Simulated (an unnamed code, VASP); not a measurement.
# Hf2Ti2Ge3: VASP beside the unnamed code

```xyz
7
Lattice="4.4556 0.0000 0.0000 -2.2278 3.8587 0.0000 0.0000 0.0000 7.7652" Properties=species:S:1:pos:R:3 pbc="T T T"
Hf    0.0000    2.5724    0.0000
Hf    2.2278    1.2862    0.0000
Ti    0.0000    2.5724    3.8826
Ti    2.2278    1.2862    3.8826
Ge    0.0000    0.0000    0.0000
Ge    0.0000    0.0000    1.8731
Ge    0.0000    0.0000    5.8921
```

Alike in both runs: task relaxation of cell and atoms; functional PBE; k mesh 4 × 4 × 2; occupations gaussian, width 0.2 eV; no spin polarisation.

```csv
,VASP,unnamed code
version,VASP 6.6.1,unnamed code
potentials or method,"VASP PAW PBE potentials, release 64 (Hf_pv, Ti_sv, Ge_d)","scalar-relativistic, plane waves, PAW"
plane-wave cutoff (eV),600,420
valence electrons in the cell,86,118
```

|  | VASP | unnamed code | unnamed code less VASP |
| --- | --- | --- | --- |
| gap on the k mesh at the Fermi level, each at its own relaxed structure (eV) | none | none | - |
| relaxed volume (Å³/atom) | 20.87 | 20.92 | +0.055 |
| relaxed length of the cell vector where the two differ most in proportion (Å) | 4.730 | 4.736 | +0.0067 |

A gap of «none» marks a metal or a gap that the smearing closes. VASP's potentials hold 86 valence electrons a cell and the unnamed code's 118, so a difference there can come from the potentials and not from the codes.

The k mesh is coarse, so the values compare programs but aren't converged. Neither program's run includes spin-orbit coupling.

Run times:

- unnamed code: 43 s of wall time on 1 thread of an Intel Xeon Platinum 8488C (Sapphire Rapids), started by `dft run input.yaml --threads 1 --pin off --max-ram 2560MiB --backend cpu --events-out ev --progress --plain --runs-dir out`.

Each time is that of a single run on a host shared with other jobs, which can slow it. The unnamed code's time covers its whole relaxation, of 9 steps. The unnamed code was a development build. These times show the scale of the cost.
